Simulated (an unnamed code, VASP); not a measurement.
**WF3 in VASP and in the unnamed code**

```xyz
4
Lattice="3.6840 0.0000 0.0000 -1.8420 3.1904 0.0000 0.0000 0.0000 4.1028" Properties=species:S:1:pos:R:3 pbc="T T T"
W     0.0000    0.0000    2.0514
F     0.0000    0.0000    0.0000
F     0.0000    2.1270    2.6283
F     1.8420    1.0635    1.4745
```

Alike in both runs: functional PBE; k mesh 5 × 5 × 5; occupations gaussian, width 0.2 eV; no spin polarisation.

The unnamed code relaxed the structure, and its values are those at the end. VASP's run is a single point on that final structure, the one shown.

|  | VASP | unnamed code |
| --- | --- | --- |
| version | VASP 6.6.1 | unnamed code |
| potentials or method | VASP PAW PBE potentials, release 64 (W_sv, F) | scalar-relativistic, plane waves, PAW |
| plane-wave cutoff (eV) | 600 | 420 |
| valence electrons in the cell | 35 | 35 |

The unnamed code gave:

- gap on the k mesh at the Fermi level (eV): none
- pressure (GPa): 0.1
- rms of the force components (eV/Å): 0.000

Q: What did VASP give for the same quantities?

A: gap on the k mesh at the Fermi level (eV): none; pressure (GPa): 0.9; rms of the force components (eV/Å): 0.014.

A gap of «none» marks a metal or a gap that the smearing closes.

The k mesh is coarse, so the values compare programs but aren't converged. Spin-orbit coupling is off throughout.

How long it took:

|  | VASP | unnamed code |
| --- | --- | --- |
| wall time | not given | 11 s |
| run on | 1 core | 1 thread |
| processor | Intel Xeon 8259CL | Intel Xeon 6975P-C (Granite Rapids) |
| launch command | `mpirun -np 1 vasp_std > vasp.out` | `dft run input.yaml --threads 1 --pin off --max-ram 2560MiB --backend cpu --events-out ev --progress --plain --runs-dir out` |

Each time is that of a single run on a host shared with other jobs, which can slow it. The unnamed code's time covers its whole relaxation, of 11 steps. The unnamed code was a development build.
